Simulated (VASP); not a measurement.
Set up this calculation in VASP 6.6.1, as the native input.

```
Task                   : relaxation of cell and atoms
Functional             : PBEsol
Potentials or basis    : VASP PAW PBE potentials, release 64 (Ca_sv)
Cutoff                 : 600 eV
k mesh                 : 18 × 18 × 18
Occupations            : gaussian, width 0.1 eV
Spin                   : no spin polarisation
Dipole correction      : no
Further INCAR settings : ALGO = Fast; EDIFF = 1e-06; IBRION = 2; EDIFFG = -0.01; NSW = 100; ISIF = 3
```

The structure of Ca lies in POSCAR:

```
Ca
1.0
   -2.1626918939      2.1626918939      2.1626918939
    2.1626918939     -2.1626918939      2.1626918939
    2.1626918939      2.1626918939     -2.1626918939
Ca
1
Direct
    0.0000000000      0.0000000000      0.0000000000
```

This isn't the form of Ca at room conditions, which is fcc.

One way to write it, as run:

INCAR

```
SYSTEM = Ca
  ALGO = Fast
  EDIFF = 1E-6
  EDIFFG = -0.01
  ENCUT = 600
  GGA = PS
  IBRION = 2
  ISIF = 3
  ISMEAR = 0
  LASPH = .TRUE.
  LCHARG = .FALSE.
  LREAL = .FALSE.
  LWAVE = .FALSE.
  NELM = 100
  NSW = 100
  PREC = Accurate
  SIGMA = 0.1
```

KPOINTS

```
k-points
0
G
  18 18 18
  0 0 0
```

Potentials or basis: VASP PAW PBE potentials, release 64 (Ca_sv).

Command:

```sh
$ cat potpaw_PBE.64/Ca_sv/POTCAR > POTCAR
$ mpirun -np 1 vasp_std > vasp.out
```

Results of the run:

- Pressure after relaxing: 0.0 GPa
- Band gap on the k mesh: zero (bands 5 and 6 overlap by 0.28 eV)

Caveat: the PAW data sets were made with another functional, which shifts forces and pressure a little.

Wall time 79 s on 1 thread of Intel(R) Xeon(R) 6975P-C (Granite Rapids), on a shared host, peak memory 0.23 GiB.
